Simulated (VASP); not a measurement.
# Mn (C2/m) in VASP: relaxation of cell and atoms with PBE

Aim: the relaxation of cell and atoms of Mn with PBE.

All numbers are computed with VASP 6.6.1; they aren't measurements. Logs are shortened: lines on timing, memory, paths and dates and some standing lists are left out, and cuts for length are marked.

### 1 The cell of the first run

The structure is monoclinic, space group C2/m (No. 12). The conventional cell has a = 5.392 Å, b = 3.216 Å, c = 7.141 Å, α = 90.00°, β = 102.17°, γ = 90.00°. Mn (site symmetry m) has 1 Mn at 1.41 Å within 1.9 Å. Mn (site symmetry m) has 1 Mn at 1.42 Å within 1.9 Å.

### 2 Relaxation of cell and atoms, PBE

INCAR

```
SYSTEM = Mn
PREC = Accurate
ENCUT = 540
EDIFF = 1E-7
ISMEAR = 0
SIGMA = 0.1
LREAL = .False.
LASPH = .True.
NELM = 120
ALGO = Normal
ISIF = 3
LWAVE = .False.
LCHARG = .False.
GGA = PE
IBRION = 2
NSW = 90
EDIFFG = -0.04
GGA_COMPAT = .False.
NELMIN = 4
KPAR = 8
```

KPOINTS

```
Automatic mesh
0
Gamma
  6 6 4
  0 0 0
```

POSCAR

```
Mn
1.0
    2.6961614348     -1.6078926375      0.0000000000
    2.6961614348      1.6078926375      0.0000000000
   -1.5059385183      0.0000000000      6.9806266687
Mn
4
Direct
    0.0504000000      0.0504000000      0.0996000000
    0.9496000000      0.9496000000      0.9004000000
    0.5050000000      0.5050000000      0.6000000000
    0.4950000000      0.4950000000      0.4000000000
```

Potentials or basis: VASP PAW PBE potentials, release 64 (Mn_pv).

Command:

```sh
cat potpaw_PBE.64/Mn_pv/POTCAR > POTCAR
mpirun -np 8 vasp_std > vasp.out
```

OUTCAR:

```text
SYSTEM = Mn
   PREC = Accurate
   ENCUT = 540
   EDIFF = 1E-7
   ISMEAR = 0
   LREAL = .False.
   LASPH = .True.
   NELM = 120
   ISIF = 3
   GGA = PE
   IBRION = 2
   NSW = 90
   EDIFFG = -0.04
   NELMIN = 4

 ion  position               nearest neighbor table
   1  0.050  0.050  0.100-   2 1.41   4 2.75   4 2.75   4 2.86
   2  0.950  0.950  0.900-   1 1.41   3 2.75   3 2.75   3 2.86
   3  0.505  0.505  0.600-   4 1.42   2 2.75   2 2.75   2 2.86
   4  0.495  0.495  0.400-   3 1.42   1 2.75   1 2.75   1 2.86

 -----------------------------------------------------------------------------
|                                                                             |
|           W    W    AA    RRRRR   N    N  II  N    N   GGGG   !!!           |
|           W    W   A  A   R    R  NN   N  II  NN   N  G    G  !!!           |
|           W    W  A    A  R    R  N N  N  II  N N  N  G       !!!           |
|           W WW W  AAAAAA  RRRRR   N  N N  II  N  N N  G  GGG   !            |
|           WW  WW  A    A  R   R   N   NN  II  N   NN  G    G                |
|           W    W  A    A  R    R  N    N  II  N    N   GGGG   !!!           |
|                                                                             |
|     The distance between some ions is very small. Please check the          |
|     nearest-neighbor list in the OUTCAR file.                               |
|     I HOPE YOU KNOW WHAT YOU ARE DOING!                                     |
|                                                                             |
 -----------------------------------------------------------------------------

  LATTYP: Found a base centered monoclinic cell.
 ALAT       =     5.3923228696
 B/A-ratio  =     0.5963636364
 C/A-ratio  =     1.3243306311
 COS(beta)  =    -0.2108797749

  Lattice vectors:

 A1 = (   2.6961614348,  -1.6078926375,   0.0000000000)
 A2 = (   2.6961614348,   1.6078926375,   0.0000000000)
 A3 = (  -1.5059385183,   0.0000000000,   6.9806266687)

Analysis of symmetry for initial positions (statically):
=====================================================================
 Subroutine PRICEL returns:
 Original cell was already a primitive cell.

 Routine SETGRP: Setting up the symmetry group for a
 base centered monoclinic supercell.

 Subroutine GETGRP returns: Found  4 space group operations
 (whereof  4 operations were pure point group operations)
 out of a pool of  4 trial point group operations.

The static configuration has the point symmetry C_2h.

Analysis of symmetry for dynamics (positions and initial velocities):
=====================================================================
 Subroutine PRICEL returns:
 Original cell was already a primitive cell.

 Routine SETGRP: Setting up the symmetry group for a
 base centered monoclinic supercell.

 Subroutine GETGRP returns: Found  4 space group operations
 (whereof  4 operations were pure point group operations)
 out of a pool of  4 trial point group operations.

The dynamic configuration has the point symmetry C_2h.

 Subroutine INISYM returns: Found  4 space group operations
 (whereof  4 operations are pure point group operations),
 and found     1 'primitive' translations

----------------------------------------------------------------------------------------

                                     Primitive cell

  volume of cell :      60.5240

  direct lattice vectors                    reciprocal lattice vectors
     2.696161435 -1.607892637  0.000000000     0.185448836 -0.310966036  0.040007088
     2.696161435  1.607892637  0.000000000     0.185448836  0.310966036  0.040007088
    -1.505938518  0.000000000  6.980626669     0.000000000  0.000000000  0.143253614

  length of vectors
     3.139204552  3.139204552  7.141218349     0.364268738  0.364268738  0.143253614

  position of ions in fractional coordinates (direct lattice)
     0.050400000  0.050400000  0.099600000
     0.949600000  0.949600000  0.900400000
     0.505000000  0.505000000  0.600000000
     0.495000000  0.495000000  0.400000000

  ion indices of the primitive-cell ions
   primitive index   ion index
                 1           1
                 2           2
                 3           3
                 4           4

----------------------------------------------------------------------------------------

 KPOINTS: Automatic mesh

Automatic generation of k-mesh.
 Grid dimensions read from file:
 generate k-points for:    6    6    4

 Generating k-lattice:

  Cartesian coordinates                     Fractional coordinates (reciprocal lattice)
     0.030908139 -0.051827673  0.006667848     0.166666667 -0.000000000  0.000000000
     0.030908139  0.051827673  0.006667848    -0.000000000  0.166666667  0.000000000
     0.000000000  0.000000000  0.035813404     0.000000000  0.000000000  0.250000000

  Length of vectors
     0.060711456  0.060711456  0.035813404

  Shift w.r.t. Gamma in fractional coordinates (k-lattice)
     0.000000000  0.000000000  0.000000000

 Subroutine IBZKPT returns following result:
 ===========================================

 Found     47 irreducible k-points:

 Following reciprocal coordinates:
            Coordinates               Weight
  0.000000  0.000000  0.000000      1.000000
  0.166667 -0.000000  0.000000      4.000000
  0.333333 -0.000000  0.000000      4.000000
  0.500000 -0.000000  0.000000      2.000000
  0.166667  0.166667  0.000000      2.000000
  0.333333  0.166667  0.000000      4.000000
[... 16 lines left out ...]
 -0.333333  0.166667  0.250000      4.000000
 -0.166667  0.166667  0.250000      4.000000
 [... further k-points ...]
   k-points           NKPTS =     47   k-points in BZ     NKDIM =     47   number of bands    NBANDS=     31
   number of dos      NEDOS =    301   number of ions     NIONS =      4
   total plane-waves  NPLWV =  31104
   dimension x,y,z NGX =    24 NGY =   24 NGZ =   54
   dimension x,y,z NGXF=    48 NGYF=   48 NGZF=  108
   ions per type =               4
   NGX,Y,Z   is equivalent  to a cutoff of  12.71, 12.71, 12.57 a.u.
   NGXF,Y,Z  is equivalent  to a cutoff of  25.42, 25.42, 25.14 a.u.
 SYSTEM =  Mn
   PREC   = accura    normal or accurate (medium, high low for compatibility)
   ISTART =      0    job   : 0-new  1-cont  2-samecut
   ICHARG =      2    charge: 1-file 2-atom 10-const
   ISPIN  =      1    spin polarized calculation?
   LNONCOLLINEAR =      F non collinear calculations
   LSORBIT =      F    spin-orbit coupling
   LASPH  =      T    aspherical Exc in radial PAW
   ENCUT  =  540.0 eV  39.69 Ry    6.30 a.u.   5.95  5.95 13.53*2*pi/ulx,y,z
   NELM   =    120;   NELMIN=  4; NELMDL= -5     # of ELM steps
   EDIFF  = 0.1E-06   stopping-criterion for ELM
   LREAL  =      F    real-space projection
   EDIFFG = -.4E-01   stopping-criterion for IOM
   NSW    =     90    number of steps for IOM
   IBRION =      2    ionic relax: 0-MD 1-quasi-New 2-CG
   NFREE  =      1    steps in history (QN), initial steepest desc. (CG)
   ISIF   =      3    stress and relaxation
   ISYM   =      2    0-nonsym 1-usesym 2-fastsym
   POTIM  = 0.5000    time-step for ionic-motion
   TEBEG  =    0.0;   TEEND  =   0.0 temperature during run
   PSTRESS=    0.0 pullay stress
   NELECT =      52.0000    total number of electrons
   NUPDOWN=      -1.0000    fix difference up-down
   EMIN   =  10.00;   EMAX   =-10.00  energy-range for DOS
   EFERMI =   0.00;   METHOD = LEGACY
   ISMEAR =     0;   SIGMA  =   0.10  broadening in eV -4-tet -1-fermi 0-gaus
   EFERMI_NEDOS =   21; number of points for ismear=-14 and -15
   IALGO  =     38    algorithm
   IMIX   =      4    mixing-type and parameters
     AMIX     =   0.40;   BMIX     =  1.00
     AMIX_MAG =   1.60;   BMIX_MAG =  1.00
  volume/ion in A,a.u.               =      15.13       102.11
  Fermi-wavevector in a.u.,A,eV,Ry     =   1.556325  2.941027 32.955298  2.422146
  Thomas-Fermi vector in A             =   2.660137
   LORBIT       =      0    0 simple, 1 ext, 2 COOP (PROOUT), +10 PAW based schemes
   GGA     = PE    functional components
   LHFCALC =     F    Hartree Fock is set to
   AEXX    =    0.0000 exact exchange contribution
   IVDW    =     0    specifies the selected vdW correction
   LEPSILON=     F    determine dielectric tensor
   LRPA    =     F    only Hartree local field effects (RPA)
 conjugate gradient relaxation of ions
 non-spin polarized calculation
 Gauss-broadening in eV      SIGMA  =   0.10
  energy-cutoff  :      540.00
  volume of cell :       60.52
 maximum number of plane-waves:      1740
   NGX = 11   NGY = 11   NGZ = 27

--------------------------------------- Ionic step        1  -------------------------------------------

 number of electron      52.0000003 magnetization

 Free energy of the ion-electron system (eV)
  ---------------------------------------------------
  ext. energy  EPLUGINS =         0.00000000
  ---------------------------------------------------
  free energy    TOTEN  =       -19.54018447 eV

  energy without entropy =      -19.51012951  energy(sigma->0) =      -19.52515699

------------------------ aborting loop because EDIFF is reached ----------------------------------------

  FORCE on cell =-STRESS in cart. coord.  units (eV):
  Direction    XX          YY          ZZ          XY          YZ          ZX
  --------------------------------------------------------------------------------------
  -------------------------------------------------------------------------------------
  Total       -5.5389226     -7.7180638     81.4989593      0.0000000      0.0000000     -0.2625531
  in kB     -146.6251710   -204.3109296   2157.4229721      0.0000000      0.0000000     -6.9502490
  external PRESSURE =     602.1622905 kB  Pullay stress =       0.0000000 kB
[... 2571 lines left out ...]
     30      10.9081      0.00000
     31      11.1981      0.00000

 [... further k-points ...]

[... ionic steps 4 to 59 ...]

--------------------------------------- Ionic step       60  -------------------------------------------

 number of electron      52.0000023 magnetization

------------------------ aborting loop because EDIFF is reached ----------------------------------------

  FORCE on cell =-STRESS in cart. coord.  units (eV):
  Direction    XX          YY          ZZ          XY          YZ          ZX
  --------------------------------------------------------------------------------------
  -------------------------------------------------------------------------------------
  Total       -0.2203055      0.0369759     -0.0705844      0.0000000      0.0000000     -0.0268524
  in kB       -8.2306965      1.3814339     -2.6370575      0.0000000      0.0000000     -1.0032144
  external PRESSURE =      -3.1621067 kB  Pullay stress =       0.0000000 kB
[... 61 lines left out ...]
  energy  without entropy=      -35.7208437318  energy(sigma->0) =      -35.73699454

--------------------------------------- Ionic step       62  -------------------------------------------

 number of electron      52.0000024 magnetization

 Free energy of the ion-electron system (eV)
  ---------------------------------------------------
  ext. energy  EPLUGINS =         0.00000000
  ---------------------------------------------------
  free energy    TOTEN  =       -35.75358456 eV

  energy without entropy =      -35.72147584  energy(sigma->0) =      -35.73753020

 E-fermi :  10.3591     XC(G=0): -14.0418

 val. band max:       10.3512583479   @ k =  -0.3333   0.0000   0.2500
 cond. band min:      10.3810273651   @ k =   0.5000   0.5000   0.2500
 fundamental gap:      0.0297690172
 Fermi energy:        10.3590680295

 k-point     1 :       0.0000    0.0000    0.0000
  band No.  band energies     occupation
      1     -37.8976      2.00000
      2     -37.5088      2.00000
      3     -37.5051      2.00000
      4     -37.2333      2.00000
      5     -37.2204      2.00000
      6     -37.1758      2.00000
[... 838 lines left out ...]
  FREE ENERGIE OF THE ION-ELECTRON SYSTEM (eV)
  ---------------------------------------------------
  free  energy   TOTEN  =       -35.7535845638 eV

  energy  without entropy=      -35.7214758377  energy(sigma->0) =      -35.73753020

 reached required accuracy - stopping structural energy minimisation
```

Run time: 9.3 min. Hardware: 8 MPI ranks of AMD EPYC 7R13 (Zen 3), shared host; peak memory 0.24 GiB.

What came out:

```yaml
Free_energy: -35.7536 eV
Relaxed_volume: 10.71 Å³/atom
Relaxed_cell: a = 2.483 Å, b = 2.483 Å, c = 9.053 Å, α = 113.92°, β = 113.92°, γ = 60.40°
Space_group_after_relaxing_to_0.1_Å: P6_3/mmc (No. 194)
Energy_gained_by_relaxing: 4053.4 meV/atom
Ionic_steps: 62
Pressure_after_relaxing: -0.1 GPa
Largest_force_after_relaxing: 0.039 eV/Å
Band_gap_on_the_k_mesh: zero (bands 26 and 27 overlap by 1.69 eV)
```

Forces in eV/Å, atoms in the order of the input:
```
Mn  -0.018  0.000  0.035
Mn   0.018  0.000 -0.035
Mn  -0.013  0.000 -0.034
Mn   0.013  0.000  0.034
```

The path:
```tsv
step	energy change (eV)	largest force (eV/Å)	pressure (GPa)	volume (Å³)
1	0.0000	31.2653	60.22	60.52
3	0.7891	6.3275	66.70	79.63
5	-6.5529	8.8388	35.44	69.54
7	-11.2535	3.8609	3.70	62.84
9	-11.8193	2.5291	-1.25	61.11
11	-11.9182	2.1894	-2.17	60.67
13	-11.9401	2.1076	-2.38	60.56
15	-11.9454	2.0872	-2.43	60.53
17	-11.9467	2.0822	-2.45	60.53
19	-11.9471	2.0810	-2.45	60.52
21	-12.9554	0.6309	-15.90	56.94
23	-13.7028	1.0921	4.30	47.85
25	-14.0651	1.5998	15.50	44.07
27	-14.8805	0.8356	10.54	42.78
29	-14.9337	0.7335	5.22	43.51
31	-15.1774	0.5773	-7.59	45.57
33	-15.4849	0.7513	8.29	42.56
35	-15.6911	0.8134	8.93	42.23
37	-15.7055	0.9075	9.69	42.10
39	-15.9514	0.7557	-7.13	44.39
41	-16.0294	0.7118	-5.26	43.95
43	-16.0866	0.6650	1.62	42.77
45	-16.1548	0.3846	-0.75	43.04
47	-16.1605	0.4460	-1.71	43.19
49	-16.1876	0.2736	3.32	42.38
51	-16.2029	0.1232	-0.71	42.96
53	-16.2096	0.0791	0.19	42.81
55	-16.2108	0.0770	-0.18	42.87
57	-16.2119	0.0596	0.36	42.78
59	-16.2126	0.0479	0.28	42.80
61	-16.2130	0.0527	-0.05	42.84
62	-16.2134	0.0392	-0.09	42.85
```

Final structure:
```yaml
crystal:
  lattice:
    - [2.10192, -1.24883, -0.43198]
    - [2.10192, 1.24883, -0.43198]
    - [-2.55129, 0.00000, 8.68586]
  atoms:
    - { symbol: Mn, position: [0.95580, 0.95580, 0.12480] }
    - { symbol: Mn, position: [0.04420, 0.04420, 0.87520] }
    - { symbol: Mn, position: [0.45350, 0.45350, 0.62538] }
    - { symbol: Mn, position: [0.54650, 0.54650, 0.37462] }
```

Caveat: the k points lie up to 0.49 Å⁻¹ apart in the final cell, too coarse for converged energies and pressures of a metal; the volume moved by over 15 % at a fixed basis, so the end points are rough; the run has no spin polarisation. Spin polarisation is off, so any magnetic state and its effect on volume and gap are missing.

The gap in the log of VASP goes by the Fermi energy; the results here count the filled bands.